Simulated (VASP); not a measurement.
# K (P2/m) in VASP: single point with PBE

Aim: the single point of K with PBE.

Program: VASP 6.6.1. These are calculated values, not measurements. Logs are shortened: lines on timing, memory, paths and dates and some standing lists are left out, and cuts for length are marked.

## (1) The cell of the first run

The structure is monoclinic, space group P2/m (No. 10). Conventional cell: a = 4.271 Å, b = 10.159 Å, c = 9.820 Å, α = 90.00°, β = 97.01°, γ = 90.00°. K (site symmetry 2/m) has 2 K at 4.27 Å within 5.6 Å.

## (2) Single point, PBE (strained)

File INCAR:

```
SYSTEM = K
PREC = Accurate ; ENCUT = 520
EDIFF = 1E-6 ; ISMEAR = 0
SIGMA = 0.1 ; LREAL = .False.
LASPH = .True. ; NELM = 80
ALGO = Fast ; ISIF = 2
LWAVE = .False. ; LCHARG = .False.
GGA = PE ; NBANDS = 10
```

File KPOINTS:

```
regular mesh
0
Gamma
  4 4 10
  0 0 0
```

File POSCAR:

```
K
1.0
    9.8013076797      0.0000000000     -0.6047763354
    0.0000000000     10.1590328820      0.0000000000
   -0.2594758998      0.0000000000      4.2630160498
K
1
Direct
    0.0000000000      0.0000000000      0.0000000000
```

Potentials or basis: VASP PAW PBE potentials, release 64 (K_sv).

Started as:

```sh
> cat potpaw_PBE.64/K_sv/POTCAR > POTCAR
> mpirun -np 1 vasp_std > vasp.out
```

OUTCAR:

```text
SYSTEM = K
   PREC = Accurate
   ENCUT = 520
   EDIFF = 1E-6
   ISMEAR = 0
   LREAL = .False.
   LASPH = .True.
   NELM = 80
   ISIF = 2
   GGA = PE

 ion  position               nearest neighbor table
   1  0.000  0.000  0.000-

  LATTYP: Found a simple monoclinic cell.
 ALAT       =     4.2709054758
 B/A-ratio  =     2.3786602020
 C/A-ratio  =     2.2992661531
 COS(beta)  =    -0.1221117223

  Lattice vectors:

 A1 = (  -0.2594758998,   0.0000000000,   4.2630160498)
 A2 = (   0.0000000000, -10.1590328820,   0.0000000000)
 A3 = (   9.8013076797,   0.0000000000,  -0.6047763354)

Analysis of symmetry for initial positions (statically):
=====================================================================
 Subroutine PRICEL returns:
 Original cell was already a primitive cell.

 Routine SETGRP: Setting up the symmetry group for a
 simple monoclinic supercell.

 Subroutine GETGRP returns: Found  4 space group operations
 (whereof  4 operations were pure point group operations)
 out of a pool of  4 trial point group operations.

The static configuration has the point symmetry C_2h.

Analysis of symmetry for dynamics (positions and initial velocities):
=====================================================================
 Subroutine PRICEL returns:
 Original cell was already a primitive cell.

 Routine SETGRP: Setting up the symmetry group for a
 simple monoclinic supercell.

 Subroutine GETGRP returns: Found  4 space group operations
 (whereof  4 operations were pure point group operations)
 out of a pool of  4 trial point group operations.

The dynamic configuration has the point symmetry C_2h.

 Subroutine INISYM returns: Found  4 space group operations
 (whereof  4 operations are pure point group operations),
 and found     1 'primitive' translations

----------------------------------------------------------------------------------------

                                     Primitive cell

  volume of cell :     422.8820

  direct lattice vectors                    reciprocal lattice vectors
     9.801307680  0.000000000 -0.604776335     0.102411830  0.000000000  0.006233474
     0.000000000 10.159032882  0.000000000     0.000000000  0.098434567  0.000000000
    -0.259475900  0.000000000  4.263016050     0.014528740  0.000000000  0.235460023

  length of vectors
     9.819948404 10.159032882  4.270905476     0.102601360  0.098434567  0.235907835

  position of ions in fractional coordinates (direct lattice)
     0.000000000  0.000000000  0.000000000

  ion indices of the primitive-cell ions
   primitive index   ion index
                 1           1

----------------------------------------------------------------------------------------

 KPOINTS: regular mesh

Automatic generation of k-mesh.
 Grid dimensions read from file:
 generate k-points for:    4    4   10

 Generating k-lattice:

  Cartesian coordinates                     Fractional coordinates (reciprocal lattice)
     0.025602958  0.000000000  0.001558369     0.250000000  0.000000000 -0.000000000
     0.000000000  0.024608642  0.000000000     0.000000000  0.250000000  0.000000000
     0.001452874  0.000000000  0.023546002    -0.000000000  0.000000000  0.100000000

  Length of vectors
     0.025650340  0.024608642  0.023590784

  Shift w.r.t. Gamma in fractional coordinates (k-lattice)
     0.000000000  0.000000000  0.000000000

 Subroutine IBZKPT returns following result:
 ===========================================

 Found     66 irreducible k-points:

 Following reciprocal coordinates:
            Coordinates               Weight
  0.000000  0.000000  0.000000      1.000000
  0.250000  0.000000  0.000000      2.000000
  0.500000  0.000000  0.000000      1.000000
  0.000000  0.250000  0.000000      2.000000
  0.250000  0.250000  0.000000      4.000000
  0.500000  0.250000  0.000000      2.000000
[... 16 lines left out ...]
  0.250000  0.000000  0.200000      2.000000
  0.500000  0.000000  0.200000      2.000000
 [... further k-points ...]
   k-points           NKPTS =     66   k-points in BZ     NKDIM =     66   number of bands    NBANDS=     10
   number of dos      NEDOS =    301   number of ions     NIONS =      1
   total plane-waves  NPLWV = 204800
   dimension x,y,z NGX =    80 NGY =   80 NGZ =   32
   dimension x,y,z NGXF=   160 NGYF=  160 NGZF=   64
   ions per type =               1
   NGX,Y,Z   is equivalent  to a cutoff of  13.54, 13.09, 12.46 a.u.
   NGXF,Y,Z  is equivalent  to a cutoff of  27.09, 26.18, 24.91 a.u.
 SYSTEM =  K
   PREC   = accura    normal or accurate (medium, high low for compatibility)
   ISTART =      0    job   : 0-new  1-cont  2-samecut
   ICHARG =      2    charge: 1-file 2-atom 10-const
   ISPIN  =      1    spin polarized calculation?
   LNONCOLLINEAR =      F non collinear calculations
   LSORBIT =      F    spin-orbit coupling
   LASPH  =      T    aspherical Exc in radial PAW
   ENCUT  =  520.0 eV  38.22 Ry    6.18 a.u.  18.26 18.89  7.94*2*pi/ulx,y,z
   NELM   =     80;   NELMIN=  2; NELMDL= -5     # of ELM steps
   EDIFF  = 0.1E-05   stopping-criterion for ELM
   LREAL  =      F    real-space projection
   EDIFFG = 0.1E-04   stopping-criterion for IOM
   NSW    =      0    number of steps for IOM
   IBRION =     -1    ionic relax: 0-MD 1-quasi-New 2-CG
   NFREE  =      0    steps in history (QN), initial steepest desc. (CG)
   ISIF   =      2    stress and relaxation
   ISYM   =      2    0-nonsym 1-usesym 2-fastsym
   POTIM  = 0.5000    time-step for ionic-motion
   TEBEG  =    0.0;   TEEND  =   0.0 temperature during run
   PSTRESS=    0.0 pullay stress
   NELECT =       9.0000    total number of electrons
   NUPDOWN=      -1.0000    fix difference up-down
   EMIN   =  10.00;   EMAX   =-10.00  energy-range for DOS
   EFERMI =   0.00;   METHOD = LEGACY
   ISMEAR =     0;   SIGMA  =   0.10  broadening in eV -4-tet -1-fermi 0-gaus
   EFERMI_NEDOS =   21; number of points for ismear=-14 and -15
   IALGO  =     68    algorithm
   IMIX   =      4    mixing-type and parameters
     AMIX     =   0.40;   BMIX     =  1.00
     AMIX_MAG =   1.60;   BMIX_MAG =  1.00
  volume/ion in A,a.u.               =     422.88      2853.75
  Fermi-wavevector in a.u.,A,eV,Ry     =   0.453680  0.857330  2.800422  0.205825
  Thomas-Fermi vector in A             =   1.436245
   LORBIT       =      0    0 simple, 1 ext, 2 COOP (PROOUT), +10 PAW based schemes
   GGA     = PE    functional components
   LHFCALC =     F    Hartree Fock is set to
   AEXX    =    0.0000 exact exchange contribution
   IVDW    =     0    specifies the selected vdW correction
   LEPSILON=     F    determine dielectric tensor
   LRPA    =     F    only Hartree local field effects (RPA)
 non-spin polarized calculation
 RMM-DIIS sequential band-by-band and
 Gauss-broadening in eV      SIGMA  =   0.10
  energy-cutoff  :      520.00
  volume of cell :      422.88
 maximum number of plane-waves:     11428
 NGX is ok and might be reduce to    80
   NGX = 37   NGY = 37   NGZ = 15

 number of electron       9.0000001 magnetization

 Free energy of the ion-electron system (eV)
  ---------------------------------------------------
  ext. energy  EPLUGINS =         0.00000000
  ---------------------------------------------------
  free energy    TOTEN  =        -0.57073191 eV

  energy without entropy =       -0.57058881  energy(sigma->0) =       -0.57066036

 E-fermi :  -1.9405     XC(G=0):  -2.0957

 val. band max:       -2.1343498339   @ k =   0.5000   0.5000   0.2000
 cond. band min:      -1.7464035756   @ k =  -0.0000   0.0000   0.3000
 fundamental gap:      0.3879462583
 Fermi energy:        -1.9404613184

 k-point     1 :       0.0000    0.0000    0.0000
  band No.  band energies     occupation
      1     -34.5313      2.00000
      2     -18.0215      2.00000
      3     -18.0214      2.00000
      4     -17.9385      2.00000
      5      -2.6044      2.00000
      6      -0.5850      0.00000
      7      -0.5249      0.00000
      8      -0.0849      0.00000
      9       0.1629      0.00000
     10       0.7914      0.00000

 k-point     2 :       0.2500    0.0000    0.0000
  band No.  band energies     occupation
      1     -34.5313      2.00000
      2     -18.0215      2.00000
      3     -18.0214      2.00000
      4     -17.9385      2.00000
      5      -2.5827      2.00000
      6      -0.8142      0.00000
      7      -0.5544      0.00000
      8       0.0648      0.00000
      9       0.5174      0.00000
     10       0.6080      0.00000

 k-point     3 :       0.5000    0.0000    0.0000
  band No.  band energies     occupation
      1     -34.5313      2.00000
      2     -18.0215      2.00000
      3     -18.0214      2.00000
      4     -17.9385      2.00000
      5      -2.5594      2.00000
      6      -0.9854      0.00000
      7      -0.5195      0.00000
      8       0.1420      0.00000
      9       0.4641      0.00000
     10       0.9633      0.00000

 k-point     4 :       0.0000    0.2500    0.0000
  band No.  band energies     occupation
      1     -34.5313      2.00000
      2     -18.0215      2.00000
      3     -18.0214      2.00000
      4     -17.9385      2.00000
      5      -2.5886      2.00000
      6      -0.8223      0.00000
      7      -0.5025      0.00000
      8       0.0729      0.00000
      9       0.4447      0.00000
     10       0.6502      0.00000
[... 222 lines left out ...]
 k-point    22 :       0.0000    0.0000    0.2000
  band No.  band energies     occupation
      1     -34.5297      2.00000
      2     -18.0183      2.00000
      3     -18.0183      2.00000
      4     -17.9695      2.00000
      5      -2.2130      1.99988
      6      -0.3430      0.00000
      7      -0.3130      0.00000
      8       0.2907      0.00000
      9       0.4939      0.00000
     10       1.0662      0.00000

 k-point    23 :       0.2500    0.0000    0.2000
  band No.  band energies     occupation
      1     -34.5297      2.00000
      2     -18.0183      2.00000
      3     -18.0183      2.00000
      4     -17.9695      2.00000
      5      -2.1824      1.99938
      6      -0.6058      0.00000
      7      -0.3079      0.00000
      8       0.4286      0.00000
      9       0.8562      0.00000
     10       0.9155      0.00000

 k-point    24 :       0.5000    0.0000    0.2000
  band No.  band energies     occupation
      1     -34.5297      2.00000
      2     -18.0183      2.00000
      3     -18.0183      2.00000
      4     -17.9695      2.00000
      5      -2.1672      1.99866
      6      -0.6987      0.00000
      7      -0.2898      0.00000
      8       0.4736      0.00000
      9       0.7784      0.00000
     10       1.1521      0.00000

 [... further k-points ...]
[... 5 lines left out ...]
  --------------------------------------------------------------------------------------
  -------------------------------------------------------------------------------------
  Total       -0.0147980     -0.0114606     -0.0743569      0.0000000      0.0000000      0.0036331
  in kB       -0.0560655     -0.0434208     -0.2817169      0.0000000      0.0000000      0.0137649
  external PRESSURE =      -0.1270677 kB  Pullay stress =       0.0000000 kB

 VOLUME and BASIS-vectors are now :
 -----------------------------------------------------------------------------
  energy-cutoff  :      520.00
  volume of cell :      422.88
      direct lattice vectors                 reciprocal lattice vectors
     9.801307680  0.000000000 -0.604776335     0.102411830  0.000000000  0.006233474
     0.000000000 10.159032882  0.000000000     0.000000000  0.098434567  0.000000000
    -0.259475900  0.000000000  4.263016050     0.014528740  0.000000000  0.235460023

 POSITION                                       TOTAL-FORCE (eV/Angst)
 -----------------------------------------------------------------------------------
      0.00000      0.00000      0.00000        -0.000000      0.000000      0.000000
 -----------------------------------------------------------------------------------
    total drift:                                0.000000      0.000000      0.000000

  FREE ENERGIE OF THE ION-ELECTRON SYSTEM (eV)
  ---------------------------------------------------
  free  energy   TOTEN  =        -0.5707319104 eV

  energy  without entropy=       -0.5705888122  energy(sigma->0) =       -0.57066036
```

It took 5.6 min on 1 thread of Intel Xeon Platinum 8488C (Sapphire Rapids), shared host; peak memory 0.63 GiB.

Results:

```
Free energy : -0.5707 eV
Pressure    : 0.0 GPa
```

Levels at points of the mesh, in eV from the Fermi level:
```csv
k point,band 2,band 3,band 4,band 5,band 6,band 7
"(0.00, 0.00, 0.00)",-16.08,-16.08,-16.00,-0.66,1.36,1.42
"(0.50, 0.00, 0.00)",-16.08,-16.08,-16.00,-0.62,0.96,1.42
"(0.00, 0.50, 0.00)",-16.08,-16.08,-16.00,-0.63,0.97,1.46
"(0.50, 0.50, 0.00)",-16.08,-16.08,-16.00,-0.59,1.03,1.07
"(0.00, 0.00, 0.50)",-16.09,-16.07,-16.07,1.41,1.71,2.36
"(0.50, 0.00, 0.50)",-16.09,-16.07,-16.07,1.44,1.75,2.28
"(0.00, 0.50, 0.50)",-16.09,-16.07,-16.07,1.44,1.76,2.27
"(0.50, 0.50, 0.50)",-16.09,-16.07,-16.07,1.46,1.81,2.29
```

Caveat: the cell differs from its parent crystal (strained).
